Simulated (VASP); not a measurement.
# Al7InAs8 (F-43m) in VASP: single point with HSE06

Aim: the single point of Al7InAs8 with HSE06.

Program: VASP 6.6.1. These are calculated values, not measurements. Logs are shortened: lines on timing, memory, paths and dates and some standing lists are left out, and cuts for length are marked.

### 1 The cell of the first run

The structure is cubic, space group F-43m (No. 216). The conventional cell has a = 11.448 Å, b = 11.448 Å, c = 11.448 Å, α = 90.00°, β = 90.00°, γ = 90.00°. Within 3.4 Å of In (site symmetry -43m) lie 4 As at 2.58 Å. Within 3.2 Å of Al (site symmetry 2mm) lie 4 As at 2.45 to 2.48 Å. Within 3.3 Å of Al (site symmetry -43m) lie 4 As at 2.48 Å. Within 3.2 Å of As (site symmetry 3m) lie 3 Al at 2.45 Å and 1 In at 2.58 Å. Within 3.3 Å of As (site symmetry 3m) lie 4 Al at 2.48 Å.

### 2 Single point, HSE06

Input file POSCAR:

```
Al7InAs8
1.0
    5.7238382079     -5.7238382079      0.0000000000
    5.7238382079      0.0000000000      5.7238382079
    0.0000000000     -5.7238382079      5.7238382079
In Al As
1 7 8
Direct
    0.5000000000      0.0000000000      0.0000000000
    0.5004298045      0.0004298045      0.4995701955
    0.5004298045      0.4995701955      0.0004298045
    0.5004298045      0.4995701955      0.4995701955
   -0.0004298045      0.0004298045      0.0004298045
   -0.0004298045      0.0004298045      0.4995701955
   -0.0004298045      0.4995701955      0.0004298045
    0.0000000000      0.5000000000      0.5000000000
    0.3697064445      0.3908806665      0.8697064445
    0.3749564739      0.3750145087      0.3750145087
    0.3697064445      0.8697064445      0.8697064445
    0.3697064445      0.8697064445      0.3908806665
    0.8750145087      0.3750145087      0.8749564739
    0.8750145087      0.3750145087      0.3750145087
    0.8908806665      0.8697064445      0.8697064445
    0.8750145087      0.8749564739      0.3750145087
```

Input file INCAR.step1:

```
SYSTEM = Al7InAs8
  ALGO = Normal
  EDIFF = 1E-5
  ENCUT = 520
  GGA = PE
  ISIF = 2
  ISMEAR = 0
  LASPH = .True.
  LCHARG = .False.
  LREAL = Auto
  LWAVE = .True.
  NBANDS = 51
  NELM = 100
  PREC = Accurate
  SIGMA = 0.01
```

Input file INCAR.step2:

```
SYSTEM = Al7InAs8
  ALGO = Normal
  EDIFF = 1E-6
  ENCUT = 520
  GGA = PE
  HFSCREEN = 0.2079
  ISIF = 2
  ISMEAR = 0
  ISTART = 1
  LASPH = .True.
  LCHARG = .False.
  LHFCALC = .True.
  LREAL = Auto
  LWAVE = .False.
  NBANDS = 51
  NELM = 100
  PREC = Accurate
  PRECFOCK = Fast
  SIGMA = 0.01
```

Input file KPOINTS:

```
k-points
0
Gamma
  2 2 2
  0 0 0
```

Potentials or basis: VASP PAW PBE potentials, release 64 (In_d, Al, As).

Run with:

```
cat potpaw_PBE.64/In_d/POTCAR potpaw_PBE.64/Al/POTCAR potpaw_PBE.64/As/POTCAR > POTCAR
cp INCAR.step1 INCAR
mpirun -np 1 vasp_std > vasp.out
cp INCAR.step2 INCAR
mpirun -np 1 vasp_std > vasp.out
```

OUTCAR:

```text
SYSTEM = Al7InAs8
   EDIFF = 1E-6
   ENCUT = 520
   GGA = PE
   HFSCREEN = 0.2079
   ISIF = 2
   ISMEAR = 0
   ISTART = 1
   LASPH = .True.
   LHFCALC = .True.
   LREAL = Auto
   NELM = 100
   PREC = Accurate
   PRECFOCK = Fast

 ion  position               nearest neighbor table
   1  0.500  0.000  0.000-   9 2.58  12 2.58  15 2.58  11 2.58
   2  0.500  0.000  0.500-  11 2.45  12 2.45  10 2.48  16 2.48
   3  0.500  0.500  0.000-  11 2.45   9 2.45  10 2.48  13 2.48
   4  0.500  0.500  0.500-   9 2.45  12 2.45  14 2.48  10 2.48
   5  1.000  0.000  0.000-  11 2.45  15 2.45  13 2.48  16 2.48
   6  1.000  0.000  0.500-  12 2.45  15 2.45  14 2.48  16 2.48
[... 8 lines left out ...]
  15  0.891  0.870  0.870-   6 2.45   7 2.45   5 2.45   1 2.58
  16  0.875  0.875  0.375-   2 2.48   5 2.48   6 2.48   8 2.48

  LATTYP: Found a face centered cubic cell.
 ALAT       =    11.4476764158

  Lattice vectors:

 A1 = (   5.7238382079,  -5.7238382079,   0.0000000000)
 A2 = (   5.7238382079,   0.0000000000,   5.7238382079)
 A3 = (   0.0000000000,  -5.7238382079,   5.7238382079)

Analysis of symmetry for initial positions (statically):
=====================================================================
 Subroutine PRICEL returns:
 Original cell was already a primitive cell.

 Routine SETGRP: Setting up the symmetry group for a
 face centered cubic supercell.

 Subroutine GETGRP returns: Found 24 space group operations
 (whereof  4 operations were pure point group operations)
 out of a pool of 48 trial point group operations.

The static configuration has the point symmetry C_2v.
 The point group associated with its full space group is T_d .

Analysis of symmetry for dynamics (positions and initial velocities):
=====================================================================
 Subroutine PRICEL returns:
 Original cell was already a primitive cell.

 Routine SETGRP: Setting up the symmetry group for a
 face centered cubic supercell.

 Subroutine GETGRP returns: Found 24 space group operations
 (whereof  4 operations were pure point group operations)
 out of a pool of 48 trial point group operations.

The dynamic configuration has the point symmetry C_2v.
 The point group associated with its full space group is T_d .

 Subroutine INISYM returns: Found 24 space group operations
 (whereof  4 operations are pure point group operations),
 and found     1 'primitive' translations

----------------------------------------------------------------------------------------

                                     Primitive cell

  volume of cell :     375.0525

  direct lattice vectors                    reciprocal lattice vectors
     5.723838208 -5.723838208  0.000000000     0.087353972 -0.087353972 -0.087353972
     5.723838208  0.000000000  5.723838208     0.087353972  0.087353972  0.087353972
     0.000000000 -5.723838208  5.723838208    -0.087353972 -0.087353972  0.087353972

  length of vectors
     8.094729622  8.094729622  8.094729622     0.151301517  0.151301517  0.151301517

  position of ions in fractional coordinates (direct lattice)
     0.500000000  0.000000000  0.000000000
     0.500429805  0.000429805  0.499570195
     0.500429805  0.499570195  0.000429805
     0.500429805  0.499570195  0.499570195
     0.999570195  0.000429805  0.000429805
     0.999570195  0.000429805  0.499570195
[... 8 lines left out ...]
     0.890880667  0.869706444  0.869706444
     0.875014509  0.874956474  0.375014509

  ion indices of the primitive-cell ions
   primitive index   ion index
                 1           1
                 2           2
                 3           3
                 4           4
                 5           5
                 6           6
[... 8 lines left out ...]
                15          15
                16          16

----------------------------------------------------------------------------------------

 KPOINTS: k-points

Automatic generation of k-mesh.
 Grid dimensions read from file:
 generate k-points for:    2    2    2

 Generating k-lattice:

  Cartesian coordinates                     Fractional coordinates (reciprocal lattice)
     0.043676986 -0.043676986 -0.043676986     0.500000000  0.000000000  0.000000000
     0.043676986  0.043676986  0.043676986     0.000000000  0.500000000  0.000000000
    -0.043676986 -0.043676986  0.043676986     0.000000000  0.000000000  0.500000000

  Length of vectors
     0.075650758  0.075650758  0.075650758

  Shift w.r.t. Gamma in fractional coordinates (k-lattice)
     0.000000000  0.000000000  0.000000000

 Subroutine IBZKPT returns following result:
 ===========================================

 Found      3 irreducible k-points:

 Following reciprocal coordinates:
            Coordinates               Weight
  0.000000  0.000000  0.000000      1.000000
  0.500000  0.000000  0.000000      4.000000
  0.500000  0.500000  0.000000      3.000000
   k-points           NKPTS =      3   k-points in BZ     NKDIM =      8   number of bands    NBANDS=     51
   number of dos      NEDOS =    301   number of ions     NIONS =     16
   total plane-waves  NPLWV = 216000
   dimension x,y,z NGX =    60 NGY =   60 NGZ =   60
   dimension x,y,z NGXF=   120 NGYF=  120 NGZF=  120
   ions per type =               1   7   8
   NGX,Y,Z   is equivalent  to a cutoff of  12.32, 12.32, 12.32 a.u.
   NGXF,Y,Z  is equivalent  to a cutoff of  24.65, 24.65, 24.65 a.u.
 SYSTEM =  Al7InAs8
   PREC   = accura    normal or accurate (medium, high low for compatibility)
   ISTART =      1    job   : 0-new  1-cont  2-samecut
   ICHARG =      0    charge: 1-file 2-atom 10-const
   ISPIN  =      1    spin polarized calculation?
   LNONCOLLINEAR =      F non collinear calculations
   LSORBIT =      F    spin-orbit coupling
   LASPH  =      T    aspherical Exc in radial PAW
   ENCUT  =  520.0 eV  38.22 Ry    6.18 a.u.  15.05 15.05 15.05*2*pi/ulx,y,z
   NELM   =    100;   NELMIN=  2; NELMDL=  0     # of ELM steps
   EDIFF  = 0.1E-05   stopping-criterion for ELM
   LREAL  =      T    real-space projection
   EDIFFG = 0.1E-04   stopping-criterion for IOM
   NSW    =      0    number of steps for IOM
   IBRION =     -1    ionic relax: 0-MD 1-quasi-New 2-CG
   NFREE  =      0    steps in history (QN), initial steepest desc. (CG)
   ISIF   =      2    stress and relaxation
   ISYM   =      3    0-nonsym 1-usesym 2-fastsym
   POTIM  = 0.5000    time-step for ionic-motion
   TEBEG  =    0.0;   TEEND  =   0.0 temperature during run
   PSTRESS=    0.0 pullay stress
   NELECT =      74.0000    total number of electrons
   NUPDOWN=      -1.0000    fix difference up-down
   EMIN   =  10.00;   EMAX   =-10.00  energy-range for DOS
   EFERMI =   0.00;   METHOD = LEGACY
   ISMEAR =     0;   SIGMA  =   0.01  broadening in eV -4-tet -1-fermi 0-gaus
   EFERMI_NEDOS =   21; number of points for ismear=-14 and -15
   IALGO  =     38    algorithm
   IMIX   =      1    mixing-type and parameters
     AMIX     =   0.40;   BMIX     =  1.00
     AMIX_MAG =   1.60;   BMIX_MAG =  1.00
  volume/ion in A,a.u.               =      23.44       158.19
  Fermi-wavevector in a.u.,A,eV,Ry     =   0.953063  1.801027 12.358555  0.908328
  Thomas-Fermi vector in A             =   2.081683
   LORBIT       =      0    0 simple, 1 ext, 2 COOP (PROOUT), +10 PAW based schemes
   GGA     = PE    functional components
   LHFCALC =     T    Hartree Fock is set to
   PRECFOCK=fast      Normal, Fast or Accurate (Low or Medium for compatibility)
   ENCUT4O =  -1.0   cutoff for four orbital integrals eV
   NKREDX  =     1    reduce k-point grid by
   NKREDY  =     1    reduce k-point grid by
   NKREDZ  =     1    reduce k-point grid by
   AEXX    =    0.2500 exact exchange contribution
   HFSCREEN=    0.2079 screening length (either q_TF or 0.3 A-1)
   HFSCREENC=   0.2079 screening length for correlation (either q_TF or 0.3 A-1)
   ENCUTFOCK=  -1.0 apply spherical cutoff to Coloumb kernel
   IVDW    =     0    specifies the selected vdW correction
   LEPSILON=     F    determine dielectric tensor
   LRPA    =     F    only Hartree local field effects (RPA)
 non-spin polarized calculation
 Gauss-broadening in eV      SIGMA  =   0.01
  energy-cutoff  :      520.00
  volume of cell :      375.05
 maximum number of plane-waves:     10140
  NGX = 32; NGY = 32; NGZ = 32

 number of electron      73.9999993 magnetization

 Free energy of the ion-electron system (eV)
  ---------------------------------------------------
  ext. energy  EPLUGINS =         0.00000000
  ---------------------------------------------------
  free energy    TOTEN  =       -85.08244065 eV

  energy without entropy =      -85.08244065  energy(sigma->0) =      -85.08244065

 E-fermi :   3.5992     XC(G=0):  -7.5281

 val. band max:        3.5279615796   @ k =   0.0000   0.0000   0.0000
 cond. band min:       5.6033393988   @ k =   0.0000   0.0000   0.0000
 fundamental gap:      2.0753778192
 Fermi energy:         3.5992363692

 k-point     1 :       0.0000    0.0000    0.0000
  band No.  band energies     occupation
      1     -12.1953      2.00000
      2     -12.1953      2.00000
      3     -12.1953      2.00000
      4     -12.0396      2.00000
      5     -12.0396      2.00000
      6      -9.5270      2.00000
[... 41 lines left out ...]
     48       6.5725      0.00000
     49       8.5258      0.00000

 k-point     2 :       0.5000    0.0000    0.0000
  band No.  band energies     occupation
      1     -12.1972      2.00000
      2     -12.1947      2.00000
      3     -12.1947      2.00000
      4     -12.0396      2.00000
      5     -12.0396      2.00000
      6      -8.8891      2.00000
[... 41 lines left out ...]
     48       9.2746      0.00000
     49       9.2791      0.00000

 k-point     3 :       0.5000    0.5000    0.0000
  band No.  band energies     occupation
      1     -12.1983      2.00000
      2     -12.1943      2.00000
      3     -12.1943      2.00000
      4     -12.0397      2.00000
      5     -12.0394      2.00000
      6      -8.6732      2.00000
[... 41 lines left out ...]
     48       9.8975      0.00000
     49       9.9023      0.00000
 [bands above 49 left out]

------------------------ aborting loop because EDIFF is reached ----------------------------------------

  FORCE on cell =-STRESS in cart. coord.  units (eV):
  Direction    XX          YY          ZZ          XY          YZ          ZX
  --------------------------------------------------------------------------------------
  -------------------------------------------------------------------------------------
  Total        0.9828425      0.9828425      0.9828425     -0.0000000     -0.0000000      0.0000000
  in kB        4.1985804      4.1985804      4.1985804     -0.0000000     -0.0000000      0.0000000
  external PRESSURE =       4.1985804 kB  Pullay stress =       0.0000000 kB

 VOLUME and BASIS-vectors are now :
 -----------------------------------------------------------------------------
  energy-cutoff  :      520.00
  volume of cell :      375.05
      direct lattice vectors                 reciprocal lattice vectors
     5.723838208 -5.723838208  0.000000000     0.087353972 -0.087353972 -0.087353972
     5.723838208  0.000000000  5.723838208     0.087353972  0.087353972  0.087353972
     0.000000000 -5.723838208  5.723838208    -0.087353972 -0.087353972  0.087353972

 POSITION                                       TOTAL-FORCE (eV/Angst)
 -----------------------------------------------------------------------------------
      2.86192     -2.86192      0.00000        -0.000000      0.000000     -0.000000
      2.86684     -5.72384      2.86192        -0.039654     -0.000000     -0.000000
      5.72384     -2.86684      2.86192         0.000000      0.039654     -0.000000
      5.72384     -5.72384      5.71892         0.000000     -0.000000      0.039654
      5.72384     -5.72384      0.00492         0.000000     -0.000000     -0.039654
      5.72384     -8.58084      2.86192         0.000000     -0.039654     -0.000000
[... 8 lines left out ...]
     10.07732    -10.07732      9.95612         0.007253     -0.007253     -0.007253
     10.01655     -7.15496      7.15463         0.009194      0.009194      0.009194
 -----------------------------------------------------------------------------------
    total drift:                               -0.000001      0.000020     -0.000005

  FREE ENERGIE OF THE ION-ELECTRON SYSTEM (eV)
  ---------------------------------------------------
  free  energy   TOTEN  =       -85.0824406538 eV

  energy  without entropy=      -85.0824406538  energy(sigma->0) =      -85.08244065
```

It took 30 min on 1 thread of AMD EPYC 7R13, shared host; peak memory 0.71 GiB.

What came out:

```
Free energy            : -85.0824 eV
Pressure               : 0.4 GPa
Largest force          : 0.040 eV/Å
Band gap on the k mesh : 2.08 eV
```

Forces on the atoms (eV/Å):
```
In   0.000  0.000  0.000
Al  -0.040  0.000  0.000
Al   0.000  0.040  0.000
Al   0.000  0.000  0.040
Al   0.000  0.000 -0.040
Al   0.000 -0.040  0.000
Al   0.040  0.000  0.000
Al   0.000  0.000  0.000
As   0.007  0.007  0.007
As   0.009 -0.009 -0.009
As  -0.007  0.007 -0.007
As  -0.007 -0.007  0.007
As  -0.009 -0.009  0.009
As  -0.009  0.009 -0.009
As   0.007 -0.007 -0.007
As   0.009  0.009  0.009
```

Caveat: the k points lie up to 0.48 Å⁻¹ apart; the PAW data sets were made with another functional, which shifts forces and pressure a little; spin-orbit coupling is left out, which moves the levels of the heavy elements.
